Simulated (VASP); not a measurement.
A run of VASP 6.6.1:

INCAR

```
SYSTEM = PrW2I2
ALGO = Normal
EDIFF = 1E-6
ENCUT = 500
GGA = PE
GGA_COMPAT = .FALSE.
ISIF = 2
ISMEAR = 0
LASPH = .TRUE.
LCHARG = .FALSE.
LMAXMIX = 6
LREAL = .FALSE.
LWAVE = .FALSE.
NBANDS = 34
NELM = 200
PREC = Accurate
SIGMA = 0.2
```

KPOINTS

```
k-points
0
G
  4 4 4
  0 0 0
```

Contents of POSCAR:

```
PrW2I2
1.0
    1.8244926324      1.0533713104     11.4720905176
   -1.8244926324      1.0533713104     11.4720905176
    0.0000000000     -2.1067426270     11.4720905170
Pr W I
1 2 2
Direct
    0.5000000000      0.5000000000      0.5000000000
    0.6871541324      0.6871541324      0.6871541324
    0.3128458676      0.3128458676      0.3128458676
    0.0957049648      0.0957049648      0.0957049648
    0.9042950352      0.9042950352      0.9042950352
```

Potentials or basis: VASP PAW PBE potentials, release 64 (Pr_3, W_sv, I), 4f in core.

Launch:

```console
$ cat potpaw_PBE.64/Pr_3/POTCAR potpaw_PBE.64/W_sv/POTCAR potpaw_PBE.64/I/POTCAR > POTCAR
$ mpirun -np 1 vasp_std > vasp.out
```

Hardware: 1 thread of AMD EPYC 9R45 96-Core Processor (Zen 5), with other jobs on the host.

Task: How long does it take, and how much memory?

Result: Run time: 8.3 min on 1 thread of AMD EPYC 9R45 96-Core Processor (Zen 5) (shared host), peak memory 1.3 GiB. Counts: scf iterations 16, k points 13.
